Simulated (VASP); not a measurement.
# Zn4O (P4/mmm) in VASP: single point with PBE

Aim: the single point of Zn4O with PBE.

Program: VASP 6.6.1. These are calculated values, not measurements. Logs are shortened: lines on timing, memory, paths and dates and some standing lists are left out, and cuts for length are marked.

### Step 1. The cell of the first run

Symmetry: P4/mmm, No. 123, tetragonal system. The conventional cell has a = 3.094 Å, b = 3.094 Å, c = 7.201 Å, α = 90.00°, β = 90.00°, γ = 90.00°. Within 2.9 Å of Zn (site symmetry 4mm) lie 1 O at 2.16 Å and 5 Zn at 2.62 to 2.89 Å. Within 2.9 Å of Zn (site symmetry 4/mmm) lie 4 O at 2.19 Å. Within 3.7 Å of Zn (site symmetry 4/mmm) lie 14 Zn at 2.62 to 3.60 Å. Within 2.9 Å of O (site symmetry 4/mmm) lie 6 Zn at 2.16 to 2.19 Å.

### Step 2. Single point, PBE

The input, INCAR:

```
SYSTEM = Zn4O
  ALGO = Normal
  EDIFF = 1E-6
  ENCUT = 600
  GGA = PE
  GGA_COMPAT = .FALSE.
  ISIF = 2
  ISMEAR = 0
  LASPH = .TRUE.
  LCHARG = .TRUE.
  LELF = .TRUE.
  LREAL = .FALSE.
  LVHAR = .TRUE.
  LWAVE = .FALSE.
  NBANDS = 35
  NELM = 120
  PREC = Accurate
  SIGMA = 0.2
```

The input, KPOINTS:

```
k-points
0
G
  6 6 2
  0 0 0
```

The input, POSCAR:

```
Zn4O
1.0
    3.0943783850      0.0000000000      0.0000000000
    0.0000000000      3.0943783850      0.0000000000
    0.0000000000      0.0000000000      7.2010148924
Zn O
4 1
Direct
    0.5000000000      0.5000000000      0.2995445919
    0.5000000000      0.5000000000      0.7004554081
    0.0000000000      0.0000000000      0.0000000000
    0.0000000000      0.0000000000      0.5000000000
    0.5000000000      0.5000000000      0.0000000000
```

Potentials or basis: VASP PAW PBE potentials, release 64 (Zn, O).

On the command line:

```bash
> cat potpaw_PBE.64/Zn/POTCAR potpaw_PBE.64/O/POTCAR > POTCAR
> mpirun -np 1 vasp_std > vasp.out
```

OUTCAR:

```text
SYSTEM = Zn4O
   EDIFF = 1E-6
   ENCUT = 600
   GGA = PE
   ISIF = 2
   ISMEAR = 0
   LASPH = .TRUE.
   LREAL = .FALSE.
   NELM = 120
   PREC = Accurate

 ion  position               nearest neighbor table
   1  0.500  0.500  0.300-   5 2.16   4 2.62   4 2.62   4 2.62   4 2.62   2 2.89
   2  0.500  0.500  0.700-   5 2.16   4 2.62   4 2.62   4 2.62   4 2.62   1 2.89
   3  0.000  0.000  0.000-   5 2.19   5 2.19   5 2.19   5 2.19
   4  0.000  0.000  0.500-   1 2.62   2 2.62   1 2.62   2 2.62   1 2.62   2 2.62   1 2.62   2 2.62

   5  0.500  0.500  0.000-   1 2.16   2 2.16   3 2.19   3 2.19   3 2.19   3 2.19

  LATTYP: Found a simple tetragonal cell.
 ALAT       =     3.0943783850
 C/A-ratio  =     2.3271281002

  Lattice vectors:

 A1 = (   3.0943783850,   0.0000000000,   0.0000000000)
 A2 = (   0.0000000000,   3.0943783850,   0.0000000000)
 A3 = (   0.0000000000,   0.0000000000,   7.2010148924)

Analysis of symmetry for initial positions (statically):
=====================================================================
 Subroutine PRICEL returns:
 Original cell was already a primitive cell.

 Routine SETGRP: Setting up the symmetry group for a
 simple tetragonal supercell.

 Subroutine GETGRP returns: Found 16 space group operations
 (whereof 16 operations were pure point group operations)
 out of a pool of 16 trial point group operations.

The static configuration has the point symmetry D_4h.

Analysis of symmetry for dynamics (positions and initial velocities):
=====================================================================
 Subroutine PRICEL returns:
 Original cell was already a primitive cell.

 Routine SETGRP: Setting up the symmetry group for a
 simple tetragonal supercell.

 Subroutine GETGRP returns: Found 16 space group operations
 (whereof 16 operations were pure point group operations)
 out of a pool of 16 trial point group operations.

The dynamic configuration has the point symmetry D_4h.

 Subroutine INISYM returns: Found 16 space group operations
 (whereof 16 operations are pure point group operations),
 and found     1 'primitive' translations

----------------------------------------------------------------------------------------

                                     Primitive cell

  volume of cell :      68.9510

[... 88 lines left out ...]
   NELM   =    120;   NELMIN=  2; NELMDL= -5     # of ELM steps
   EDIFF  = 0.1E-05   stopping-criterion for ELM
   LREAL  =      F    real-space projection
   EDIFFG = 0.1E-04   stopping-criterion for IOM
   NSW    =      0    number of steps for IOM
   IBRION =     -1    ionic relax: 0-MD 1-quasi-New 2-CG
   NFREE  =      0    steps in history (QN), initial steepest desc. (CG)
   ISIF   =      2    stress and relaxation
   ISYM   =      2    0-nonsym 1-usesym 2-fastsym
   POTIM  = 0.5000    time-step for ionic-motion
   TEBEG  =    0.0;   TEEND  =   0.0 temperature during run
   PSTRESS=    0.0 pullay stress
   NELECT =      54.0000    total number of electrons
   NUPDOWN=      -1.0000    fix difference up-down
   EMIN   =  10.00;   EMAX   =-10.00  energy-range for DOS
   EFERMI =   0.00;   METHOD = LEGACY
   ISMEAR =     0;   SIGMA  =   0.20  broadening in eV -4-tet -1-fermi 0-gaus
   EFERMI_NEDOS =   21; number of points for ismear=-14 and -15
   IALGO  =     38    algorithm
   IMIX   =      4    mixing-type and parameters
     AMIX     =   0.40;   BMIX     =  1.00
     AMIX_MAG =   1.60;   BMIX_MAG =  1.00
  volume/ion in A,a.u.               =      13.79        93.06
  Fermi-wavevector in a.u.,A,eV,Ry     =   1.509012  2.851618 30.982043  2.277116
  Thomas-Fermi vector in A             =   2.619390
   LORBIT       =      0    0 simple, 1 ext, 2 COOP (PROOUT), +10 PAW based schemes
   GGA     = PE    functional components
   LHFCALC =     F    Hartree Fock is set to
   AEXX    =    0.0000 exact exchange contribution
   IVDW    =     0    specifies the selected vdW correction
   LEPSILON=     F    determine dielectric tensor
   LRPA    =     F    only Hartree local field effects (RPA)
 non-spin polarized calculation
 Gauss-broadening in eV      SIGMA  =   0.20
  energy-cutoff  :      600.00
  volume of cell :       68.95
 maximum number of plane-waves:      2328
 NGX is ok and might be reduce to    28

 number of electron      54.0000028 magnetization

 Free energy of the ion-electron system (eV)
  ---------------------------------------------------
  ext. energy  EPLUGINS =         0.00000000
  ---------------------------------------------------
  free energy    TOTEN  =       -10.96683099 eV

  energy without entropy =      -10.94914342  energy(sigma->0) =      -10.95798721

 E-fermi :   3.4136     XC(G=0): -11.4765

 val. band max:        3.2763627067   @ k =   0.5000   0.3333   0.5000
 cond. band min:       3.4299948254   @ k =   0.5000   0.5000   0.5000
 fundamental gap:      0.1536321187
 Fermi energy:         3.4135724533

 k-point     1 :       0.0000    0.0000    0.0000
  band No.  band energies     occupation
      1     -16.6733      2.00000
      2      -6.3086      2.00000
      3      -4.8910      2.00000
      4      -4.8024      2.00000
      5      -4.6951      2.00000
      6      -4.3910      2.00000
[... 749 lines left out ...]
     34       8.7389      0.00000
     35       9.8779      0.00000

------------------------ aborting loop because EDIFF is reached ----------------------------------------

  FORCE on cell =-STRESS in cart. coord.  units (eV):
  Direction    XX          YY          ZZ          XY          YZ          ZX
  --------------------------------------------------------------------------------------
  -------------------------------------------------------------------------------------
  Total        0.1621553      0.1621553      0.1468679      0.0000000      0.0000000     -0.0000000
  in kB        3.7679151      3.7679151      3.4126911      0.0000000      0.0000000     -0.0000000
  external PRESSURE =       3.6495071 kB  Pullay stress =       0.0000000 kB

 VOLUME and BASIS-vectors are now :
 -----------------------------------------------------------------------------
  energy-cutoff  :      600.00
  volume of cell :       68.95
      direct lattice vectors                 reciprocal lattice vectors
     3.094378385  0.000000000  0.000000000     0.323166683  0.000000000  0.000000000
     0.000000000  3.094378385  0.000000000     0.000000000  0.323166683  0.000000000
     0.000000000  0.000000000  7.201014892     0.000000000  0.000000000  0.138869314

 POSITION                                       TOTAL-FORCE (eV/Angst)
 -----------------------------------------------------------------------------------
      1.54719      1.54719      2.15703         0.000000     -0.000000      0.060634
      1.54719      1.54719      5.04399         0.000000      0.000000     -0.060634
      0.00000      0.00000      0.00000         0.000000      0.000000      0.000000
      0.00000      0.00000      3.60051         0.000000      0.000000      0.000000
      1.54719      1.54719      0.00000         0.000000      0.000000      0.000000
 -----------------------------------------------------------------------------------
    total drift:                                0.000000      0.000000      0.000000

  FREE ENERGIE OF THE ION-ELECTRON SYSTEM (eV)
  ---------------------------------------------------
  free  energy   TOTEN  =       -10.9668309950 eV

  energy  without entropy=      -10.9491434200  energy(sigma->0) =      -10.95798721
```

OSZICAR:

```text
N       E                     dE             d eps       ncg     rms          rms(c)
DAV:   1     0.422235312888E+03    0.42224E+03   -0.28799E+04  1416   0.263E+03
DAV:   2     0.341728051319E+02   -0.38806E+03   -0.37277E+03  1400   0.482E+02
DAV:   3    -0.115009688076E+02   -0.45674E+02   -0.44766E+02  1466   0.156E+02
DAV:   4    -0.129923781097E+02   -0.14914E+01   -0.14838E+01  1577   0.274E+01
DAV:   5    -0.130009896228E+02   -0.86115E-02   -0.86088E-02  1534   0.187E+00    0.102E+01
DAV:   6    -0.111165890050E+02    0.18844E+01   -0.89444E+00  2209   0.455E+01    0.717E+00
DAV:   7    -0.109901956128E+02    0.12639E+00   -0.22103E+00  1726   0.182E+01    0.433E+00
DAV:   8    -0.109846176772E+02    0.55779E-02   -0.58730E-01  1932   0.107E+01    0.127E+00
DAV:   9    -0.109658697160E+02    0.18748E-01   -0.76473E-02  1922   0.784E+00    0.254E-01
DAV:  10    -0.109668183241E+02   -0.94861E-03   -0.19943E-02  1544   0.124E+00    0.967E-02
DAV:  11    -0.109668301639E+02   -0.11840E-04   -0.14132E-03  1776   0.661E-01    0.569E-02
DAV:  12    -0.109668292119E+02    0.95193E-06   -0.41469E-04  1612   0.441E-01    0.211E-02
DAV:  13    -0.109668306990E+02   -0.14871E-05   -0.70406E-05  1608   0.161E-01    0.835E-03
DAV:  14    -0.109668308692E+02   -0.17018E-06   -0.15761E-05  1703   0.128E-01    0.471E-03
DAV:  15    -0.109668309950E+02   -0.12577E-06   -0.32293E-06  1218   0.422E-02
   1 F= -.10966831E+02 E0= -.10957987E+02  d E =-.176876E-01
```

Run time: 73 s. Hardware: 1 thread of Intel Xeon 8481C, shared host; peak memory 0.22 GiB.

What came out:

```
Free energy            : -10.9668 eV
Pressure               : 0.4 GPa
Largest force          : 0.061 eV/Å
Band gap on the k mesh : zero (bands 27 and 28 overlap by 2.40 eV)
```

Forces in eV/Å, atoms in the order of the input:
```
Zn   0.000  0.000  0.061
Zn   0.000  0.000 -0.061
Zn   0.000  0.000  0.000
Zn   0.000  0.000  0.000
O    0.000  0.000  0.000
```

Caveat: the k points lie up to 0.44 Å⁻¹ apart, too coarse for converged energies and pressures of a metal.

The gap in the log of VASP goes by the Fermi energy; the results here count the filled bands.